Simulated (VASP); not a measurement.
Write the native input for VASP 6.6.1 that does the following.

- Task: single point
- Functional: PBE
- Dispersion: D3(BJ)
- Potentials or basis: VASP PAW PBE potentials, release 64 (C)
- Cutoff: 520 eV
- k mesh: 21 × 21 × 12
- Occupations: gaussian, width 0.15 eV
- Spin: no spin polarisation
- Dipole correction: no
- Further INCAR settings: ALGO = Normal; EDIFF = 1e-06; NBANDS = 11

The structure of C lies in POSCAR:

```
C
1.0
    2.4235002309      0.0000000000      0.0000000000
   -1.2117501155      2.0988127660      0.0000000000
    0.0000000000      0.0000000000      3.5123178780
C
2
Direct
    0.3286483037      0.6572966074      0.0000000000
    0.6713516963      0.3427033926      0.0000000000
```

This cell differs from its parent crystal: atoms displaced along a vibrational mode, the cell strained.

The input as run:

INCAR

```
SYSTEM = C
ALGO = Normal
EDIFF = 1E-6
ENCUT = 520
GGA = PE
ISIF = 2
ISMEAR = 0
IVDW = 12
LASPH = .TRUE.
LCHARG = .TRUE.
LELF = .TRUE.
LREAL = .FALSE.
LVHAR = .TRUE.
LWAVE = .FALSE.
NBANDS = 11
NELM = 80
PREC = Accurate
SIGMA = 0.15
```

KPOINTS

```
k-points
0
G
  21 21 12
  0 0 0
```

Potentials or basis: VASP PAW PBE potentials, release 64 (C).

Command:

```sh
$ cat potpaw_PBE.64/C/POTCAR > POTCAR
$ mpirun -np 1 vasp_std > vasp.out
```

It gave:

```json
{
 "Pressure": "16.6 GPa",
 "Largest force": "2.289 eV/Å",
 "Band gap on the k mesh": "zero (bands 4 and 5 overlap by 0.46 eV)",
 "Dispersion energy per atom": "-0.147 eV"
}
```

Caveat: the cell differs from its parent crystal (atoms displaced along a vibrational mode, the cell strained); the stress differs along the axes, from 0 to 30 GPa; forces of over 1 eV/Å act on the atoms, so gaps and moduli don't describe the material at rest.

Run time: 70 s on 1 thread of Intel(R) Xeon(R) Platinum 8559C (Emerald Rapids), on a shared host, peak memory 0.24 GiB.
